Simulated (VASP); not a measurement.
Write the native input for VASP 6.6.1 that does the following.

| Item | Value |
| --- | --- |
| Task | single point |
| Functional | PBE |
| Potentials or basis | VASP PAW PBE potentials, release 64 (Ce, B, Cr_pv, C) |
| Cutoff | 520 eV |
| k mesh | 6 × 6 × 5 |
| Occupations | gaussian, width 0.02 eV |
| Spin | no spin polarisation |
| Dipole correction | no |
| k mesh for the DOS | 9 × 9 × 8 |
| Occupations for the DOS | tetrahedron |
| Further INCAR settings | ALGO = Normal; EDIFF = 1e-06; NBANDS = 32 |

CeCr2B2C:

```
Ce B Cr C
1.0
     3.73939    0.00000    0.00000
     0.00000    3.73939    0.00000
     0.00000    0.00000    4.92530
Ce B Cr C
1 2 2 1
Cartesian
  0.0000 0.0000 0.0000
  1.8697 1.8697 1.1033
  1.8697 1.8697 3.8220
  0.0000 1.8697 2.4627
  1.8697 0.0000 2.4627
  0.0000 0.0000 2.4627
```

One way to write it, as run:

POSCAR

```
CeCr2B2C
1.0
    3.7393900000      0.0000000000      0.0000000000
    0.0000000000      3.7393900000      0.0000000000
    0.0000000000      0.0000000000      4.9253000000
Ce B Cr C
1 2 2 1
Direct
    0.0000000000      0.0000000000      0.0000000000
    0.5000000000      0.5000000000      0.2240000000
    0.5000000000      0.5000000000      0.7760000000
    0.0000000000      0.5000000000      0.5000000000
    0.5000000000      0.0000000000      0.5000000000
    0.0000000000      0.0000000000      0.5000000000
```

INCAR.step1

```
SYSTEM = CeCr2B2C
PREC = Accurate ; ENCUT = 520
EDIFF = 1E-6 ; ISMEAR = 0
SIGMA = 0.02 ; LREAL = .FALSE.
LASPH = .TRUE. ; NELM = 200
ALGO = Normal ; ISIF = 2
LWAVE = .FALSE. ; LCHARG = .TRUE.
LMAXMIX = 6 ; GGA = PE
NBANDS = 32 ; GGA_COMPAT = .FALSE.
NEDOS = 2001 ; LORBIT = 11
```

KPOINTS.step1

```
regular mesh
0
G
  6 6 5
  0 0 0
```

INCAR.step2

```
SYSTEM = CeCr2B2C
PREC = Accurate ; ENCUT = 520
EDIFF = 1E-6 ; ISMEAR = -5
SIGMA = 0.02 ; LREAL = .FALSE.
LASPH = .TRUE. ; NELM = 200
ALGO = Normal ; ISIF = 2
LWAVE = .FALSE. ; LCHARG = .FALSE.
LMAXMIX = 6 ; GGA = PE
LORBIT = 11 ; NBANDS = 32
NEDOS = 1001 ; ICHARG = 11
GGA_COMPAT = .FALSE.
```

KPOINTS.step2

```
regular mesh
0
G
  9 9 8
  0 0 0
```

Potentials or basis: VASP PAW PBE potentials, release 64 (Ce, B, Cr_pv, C).

Run with:

```sh
$ cat potpaw_PBE.64/Ce/POTCAR potpaw_PBE.64/B/POTCAR potpaw_PBE.64/Cr_pv/POTCAR potpaw_PBE.64/C/POTCAR > POTCAR
$ cp INCAR.step1 INCAR
$ cp KPOINTS.step1 KPOINTS
$ mpirun -np 1 vasp_std > vasp.out
$ cp INCAR.step2 INCAR
$ cp KPOINTS.step2 KPOINTS
$ mpirun -np 1 vasp_std > vasp.out
```

Results of the run:

| Property | Result |
| --- | --- |
| Valence electrons inside the program's atomic spheres | Ce 9.79; B 1.66; Cr 11.23; C 2.54 |

Caveat: the run has no spin polarisation.

It took 3.2 min on 1 thread of Intel(R) Xeon(R) Platinum 8175M CPU @ 2.50GHz (Skylake/Cascade Lake), on a shared host, peak memory 0.32 GiB.
